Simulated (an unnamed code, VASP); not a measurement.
## Ru: VASP beside the unnamed code

The input INCAR:

```
SYSTEM = Ru
PREC = Accurate ; ENCUT = 520
EDIFF = 1E-7 ; ISMEAR = 0
SIGMA = 0.15 ; LREAL = .FALSE.
LASPH = .TRUE. ; NELM = 60
ALGO = Fast ; ISIF = 2
LWAVE = .FALSE. ; LCHARG = .FALSE.
GGA = PE ; NBANDS = 21
```

File KPOINTS:

```
Automatic mesh
0
G
  24 24 14
  0 0 0
```

The input POSCAR:

```
Ru
1.0
    2.7200250909      0.0000000000      0.0000000000
   -1.3600125454      2.3556108276      0.0000000000
    0.0000000000      0.0000000000      4.2967694965
Ru
2
Direct
    0.3333333333      0.6666666667      0.2558183247
    0.6666666667      0.3333333333      0.7441816753
```

Input for the unnamed code:

```yaml
crystal:
  lattice:
    - [2.7200250909, 0.0, 0.0]
    - [-1.3600125454, 2.3556108276, 0.0]
    - [0.0, 0.0, 4.2967694965]
  atoms:
    - { symbol: Ru, position: [0.3333333333, 0.6666666667, 0.2558183247] }
    - { symbol: Ru, position: [0.6666666667, 0.3333333333, 0.7441816753] }
basis:
  ecutwfc: 420
kpoints:
  mp_grid: { grid: [24, 24, 14] }
hamiltonian:
  xc: pbe
scf:
  occupations: { method: gaussian, width: 0.15 }
output:
  forces: true
  stress: true
  eigenvalues: true
```

Change from the starting cell: mode 6 (250.8 1/cm) frozen in, largest displacement +0.025 Å.

Alike in both runs: task single point; functional PBE; k mesh 24 × 24 × 14; occupations gaussian, width 0.15 eV; no spin polarisation.

|  | VASP | unnamed code |
| --- | --- | --- |
| version | VASP 6.6.1 | unnamed code |
| potentials or method | VASP PAW PBE potentials, release 64 (Ru_pv) | scalar-relativistic, plane waves, PAW |
| plane-wave cutoff (eV) | 520 | 420 |
| valence electrons in the cell | 28 | 32 |

|  | VASP | unnamed code | unnamed code less VASP |
| --- | --- | --- | --- |
| gap on the k mesh at the Fermi level (eV) | none | none | - |
| pressure (GPa) | 0.4 | 0.5 | +0.08 |
| rms of the force components (eV/Å) | 0.343 | 0.339 | -0.0037 |

Atom by atom the forces differ by 0.004 eV/Å (rms over components). A gap of «none» marks a metal or a gap that the smearing closes. With one functional, cell and mesh, what is left measures potentials, basis and numerics. VASP's potentials hold 28 valence electrons a cell and the unnamed code's 32, so a difference there can come from the potentials and not from the codes.

How long it took:

- unnamed code: 10 s of wall time on 2 threads of a virtual AMD Turin (Zen 5), started by `dft run input.yaml --threads 2 --pin off --max-ram 5120MiB --backend cpu --events-out ev --progress --plain --runs-dir out`.

Each run was timed once on a host shared with other jobs, which can slow it. A time includes anything else that the run computed. The unnamed code was a development build.
